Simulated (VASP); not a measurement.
Set up this calculation in VASP 6.6.1, as the native input.

```yaml
Task: relaxation of cell and atoms
Functional: PBEsol
Potentials_or_basis: VASP PAW PBE potentials, release 64 (La, H)
Cutoff: 500 eV
k_mesh: 8 × 8 × 8
Occupations: fermi-dirac, width 0.1 eV
Spin: no spin polarisation
Target_pressure: 30 GPa
Dipole_correction: no
Further_INCAR_settings: ALGO = Normal; EDIFF = 1e-07; IBRION = 2; EDIFFG = -0.02; NSW = 80; ISIF = 3
```

The structure of LaH3 lies in POSCAR:

```
LaH3
1.0
   -1.8770680000      1.8770680000      3.0558590000
    1.8770680000     -1.8770680000      3.0558590000
    1.8770680000      1.8770680000     -3.0558590000
La H
1 3
Direct
    0.0000000000      0.0000000000      0.0000000000
    0.7500000000      0.2500000000      0.5000000000
    0.2500000000      0.7500000000      0.5000000000
    0.5000000000      0.5000000000      0.0000000000
```

The input as run:

INCAR

```
SYSTEM = LaH3
PREC     = Accurate       ! precision mode
ENCUT    = 500            ! plane-wave cutoff, eV
EDIFF    = 1E-7           ! SCF threshold, eV
ISMEAR   = -1             ! smearing method
SIGMA    = 0.1            ! smearing width, eV
LREAL    = .False.        ! projectors in reciprocal space
LASPH    = .True.         ! aspherical terms in the spheres
NELM     = 200            ! most SCF steps
ALGO     = Normal         ! electronic algorithm
ISIF     = 3              ! what is computed and relaxed
LWAVE    = .False.        ! write WAVECAR
LCHARG   = .False.        ! write CHGCAR
GGA      = PS             ! functional
IBRION   = 2              ! ionic algorithm
NSW      = 80             ! ionic steps
EDIFFG   = -0.02          ! ionic threshold
PSTRESS  = 300.0        
GGA_COMPAT= .False.      
NELMIN   = 4            
LMAXMIX  = 6              ! l up to which the mixer works
```

KPOINTS

```
regular mesh
0
Gamma
  8 8 8
  0 0 0
```

Potentials or basis: VASP PAW PBE potentials, release 64 (La, H).

Launch:

```console
$ cat potpaw_PBE.64/La/POTCAR potpaw_PBE.64/H/POTCAR > POTCAR
$ mpirun -np 1 vasp_std > vasp.out
```

It gave:

The relaxed volume is 8.23 Å³/atom and the relaxed cell is a = 3.698 Å, b = 3.698 Å, c = 3.698 Å, α = 124.62°, β = 124.62°, γ = 82.17°. The space group after relaxing (to 0.1 Å) is I4/mmm (No. 139). The energy change on relaxing (the run minimises the enthalpy) is +165.9 meV/atom, the ionic steps are 3 and the pressure after relaxing is 30.3 GPa. The band gap on the k mesh is zero (bands 7 and 8 overlap by 0.06 eV).

Caveat: the cell is relaxed towards a set pressure, so the run minimises the enthalpy, not the energy; the volume moved by over 15 % at a fixed basis, so the end points are rough; the PAW data sets were made with another functional, which shifts forces and pressure a little; spin-orbit coupling is left out, which moves the levels of the heavy elements.

Wall time 4.4 min on 1 thread of Intel(R) Xeon(R) Processor (Emerald Rapids), with other jobs on the host, peak memory 0.21 GiB.
